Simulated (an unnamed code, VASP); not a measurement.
Si62P: VASP beside the unnamed code

```
CELL_PARAMETERS angstrom
10.86000 0.00000 0.00000
0.00000 10.86000 0.00000
0.00000 0.00000 10.86000
ATOMIC_POSITIONS crystal
Si 0.49995 0.99995 0.99800
Si 0.62521 0.12521 0.12423
Si 0.74991 0.24991 0.99957
Si 0.87354 0.37354 0.12746
Si 0.75079 0.99800 0.24839
Si 0.87430 0.12292 0.37570
Si 0.00556 0.99446 0.00000
Si 0.12507 0.12403 0.12493
Si 0.24992 0.24940 0.00008
Si 0.37114 0.37799 0.12434
Si 0.49446 0.50556 0.00000
Si 0.62403 0.62507 0.12493
Si 0.74940 0.74992 0.00008
Si 0.87799 0.87114 0.12434
Si 0.25000 0.99446 0.24444
Si 0.37446 0.12341 0.37176
Si 0.49800 0.25079 0.24839
Si 0.62292 0.37430 0.37570
Si 0.74749 0.49881 0.25119
Si 0.87354 0.62254 0.37646
Si 0.50063 0.00063 0.49774
Si 0.62560 0.12560 0.62440
Si 0.74984 0.24984 0.50016
Si 0.87430 0.37430 0.62708
Si 0.75226 0.00063 0.74937
Si 0.87824 0.12341 0.87554
Si 0.00104 0.50104 0.00890
Si 0.37060 0.87060 0.11091
Si 0.99881 0.24749 0.25119
Si 0.12254 0.37354 0.37646
Si 0.24110 0.50104 0.24896
Si 0.37114 0.62566 0.37201
Si 0.49446 0.75000 0.24444
Si 0.62341 0.87446 0.37176
Si 0.00161 0.99800 0.49921
Si 0.12577 0.12521 0.62479
Si 0.25043 0.24991 0.50009
Si 0.37446 0.37824 0.62659
Si 0.49800 0.50161 0.49921
Si 0.62521 0.62577 0.62479
Si 0.74991 0.75043 0.50009
Si 0.87824 0.87446 0.62659
Si 0.25200 0.99995 0.75005
Si 0.37627 0.12696 0.87373
Si 0.50063 0.25226 0.74937
Si 0.62341 0.37824 0.87554
Si 0.75079 0.50161 0.75200
Si 0.87799 0.62566 0.87886
Si 0.00104 0.74110 0.24896
Si 0.12566 0.87114 0.37201
Si 0.99881 0.49881 0.50251
Si 0.12507 0.62507 0.62597
Si 0.24992 0.74992 0.50060
Si 0.37627 0.87627 0.62304
Si 0.00161 0.25079 0.75200
Si 0.12566 0.37799 0.87886
Si 0.25000 0.50556 0.75554
Si 0.37060 0.63909 0.87940
Si 0.49995 0.75200 0.75005
Si 0.62696 0.87627 0.87373
Si 0.00556 0.75000 0.75554
Si 0.13909 0.87060 0.87940
P 0.12745 0.62745 0.12255
```

Alike in both runs: functional PBE; k mesh 1 × 1 × 1; occupations gaussian, width 0.05 eV; collinear spin.

The unnamed code relaxed the structure, and its values are those at the end. VASP's run is a single point on that final structure, the one shown.

|  | VASP | unnamed code |
| --- | --- | --- |
| version | VASP 6.6.1 | unnamed code |
| potentials or method | VASP PAW PBE potentials, release 64 (Si, P) | scalar-relativistic, plane waves, PAW |
| plane-wave cutoff (eV) | 520 | 420 |
| valence electrons in the cell | 253 | 253 |

|  | VASP | unnamed code | unnamed code less VASP |
| --- | --- | --- | --- |
| rms of the force components (eV/Å) | 0.004 | 0.003 | -0.0007 |
| net moment per atom (μB) | 0.02 | 0.02 | 0.000 |

The functional is the same, so the differences come from potentials, cutoffs and numerics.

Time and hardware:

|  | VASP | unnamed code |
| --- | --- | --- |
| wall time | not given | 47 s |
| run on | 1 core | 4 threads |
| processor | Intel Xeon 8259CL | Arm Neoverse V2 |
| launch command | `mpirun -np 1 vasp_gam > vasp.out` | `dft run input.yaml --threads 4 --pin off --max-ram 10240MiB --backend cpu --events-out ev --progress --plain --runs-dir out` |

Each time is that of a single run on a shared host, so it is rough. The unnamed code's time covers its whole relaxation, of 6 steps. The unnamed code was a development build. These times show the scale of the cost.
